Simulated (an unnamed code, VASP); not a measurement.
**Two plane-wave programs on LiB2**

The input INCAR:

```
  PREC = Accurate
  ENCUT = 600
  EDIFF = 1E-6
  ISMEAR = 0
  SIGMA = 0.1
  LREAL = False
  LASPH = True
  NELM = 100
  ALGO = Normal
  ISIF = 3
  LWAVE = False
  LCHARG = False
  GGA = PE
  IBRION = 2
  NSW = 90
  EDIFFG = -0.04
```

The input KPOINTS:

```
Automatic mesh
0
Gamma
  6 6 6
```

POSCAR

```
LiB2
1.0
    1.5561432300      0.8984397200      3.9908309700
   -1.5561432300      0.8984397200      3.9908309700
    0.0000000000     -1.7968794300      3.9908309700
Li B
1 2
Direct
    0.0000000000      0.0000000000      0.0000000000
    0.4160641100      0.4160641100      0.4160641100
    0.5839358900      0.5839358900      0.5839358900
```

Input for the unnamed code:

```yaml
crystal:
  lattice:
    - [1.55614323, 0.89843972, 3.99083097]
    - [-1.55614323, 0.89843972, 3.99083097]
    - [0.0, -1.79687943, 3.99083097]
  atoms:
    - { symbol: Li, position: [0.0, 0.0, 0.0] }
    - { symbol: B, position: [0.41606411, 0.41606411, 0.41606411] }
    - { symbol: B, position: [0.58393589, 0.58393589, 0.58393589] }
basis:
  ecutwfc: 420
kpoints:
  mp_grid: { grid: [6, 6, 6] }
hamiltonian:
  xc: pbe
scf:
  occupations: { method: gaussian, width: 0.1 }
  lower_state_search: "off"
output:
  forces: true
  stress: true
  eigenvalues: true
relax:
  adjacent_minimum: "off"
  f_tol: 0.04
  max_steps: 70
  cell: { stress_tol: 0.4 }
```

Alike in both runs: task relaxation of cell and atoms; functional PBE; k mesh 6 × 6 × 6; occupations gaussian, width 0.1 eV; no spin polarisation.

```csv
,VASP,unnamed code
version,VASP 6.6.1,unnamed code
potentials or method,"VASP PAW PBE potentials, release 64 (Li_sv, B), cutoff 600 eV","scalar-relativistic, plane waves, PAW"
valence electrons in the cell,9,9
```

The unnamed code gave:

| Quantity | Value |
| --- | --- |
| gap on the k mesh at the Fermi level, each at its own relaxed structure (eV) | none |
| relaxed volume (Å³/atom) | 7.91 |
| relaxed cell length with the largest relative difference (Å) | 3.046 |

Problem. Which values does VASP return?

Solution. gap on the k mesh at the Fermi level, each at its own relaxed structure (eV): none; relaxed volume (Å³/atom): 7.98; relaxed cell length with the largest relative difference (Å): 3.054.

A gap of «none» marks a metal or a gap that the smearing closes.

The k mesh is coarse, so the values compare programs but aren't converged. Noted on VASP's run: the cutoff is short for stress, so the pressure is rough; the volume moved by over 15 %.

Run times:

- unnamed code: 21 s of wall time on 1 thread of an AMD EPYC 7R43 (Zen 3), started by `dft run input.yaml --threads 1 --pin off --max-ram 2560MiB --backend cpu --events-out ev --progress --plain --runs-dir out`.

Each time is that of a single run on a host shared with other jobs, which can slow it. The unnamed code's time covers its whole relaxation, of 16 steps. The unnamed code was a development build. These times show the scale of the cost.
